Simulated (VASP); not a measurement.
**Ti: relaxation of cell and atoms with LDA**

Ti:

```
CELL_PARAMETERS angstrom
0.00000 2.00003 2.00003
2.00003 0.00000 2.00003
2.00003 2.00003 0.00000
ATOMIC_POSITIONS crystal
Ti 0.00000 0.00000 0.00000
```

This isn't the form of Ti at room conditions, which is hcp.

```yaml
Program: VASP 6.6.1
Task: relaxation of cell and atoms
Functional: LDA
Potentials_or_basis: VASP PAW LDA potentials, release 64 (Ti_sv)
Cutoff: 500 eV
k_mesh: 18 × 18 × 18
Occupations: gaussian, width 0.1 eV
Spin: no spin polarisation
Dipole_correction: no
Further_INCAR_settings: ALGO = Normal; EDIFF = 1e-07; IBRION = 2; EDIFFG = -0.002; NSW = 100; ISIF = 3
```

| Property | Result |
| --- | --- |
| Relaxed volume | 15.98 Å³/atom |
| Relaxed cell | a = 2.827 Å, b = 2.827 Å, c = 2.827 Å, α = 60.00°, β = 60.00°, γ = 60.00° |
| Space group after relaxing (to 0.1 Å) | Fm-3m (No. 225) |
| Energy gained by relaxing | 0.0 meV/atom |
| Ionic steps | 3 |
| Pressure after relaxing | 0.0 GPa |
| Band gap on the k mesh | zero (bands 6 and 7 overlap by 1.40 eV) |

Final structure:
```
Ti
1.0
     0.00000    1.99927    1.99927
     1.99927    0.00000    1.99927
     1.99927    1.99927    0.00000
Ti
1
Direct
  0.00000 0.00000 0.00000
```

Levels at points of the mesh, in eV from the Fermi level:
```csv
k point,band 4,band 5,band 6,band 7,band 8,band 9
"(0.00, 0.00, 0.00)",-32.01,-6.20,0.89,0.89,0.89,2.69
"(0.50, 0.00, 0.00)",-32.12,-2.78,0.74,0.74,0.96,3.92
"(0.50, 0.50, 0.00)",-32.32,-2.89,-1.97,3.32,3.89,4.25
```

Run time: 28 s on 1 thread of Intel Xeon 8481C, on a shared host, peak memory 0.16 GiB.
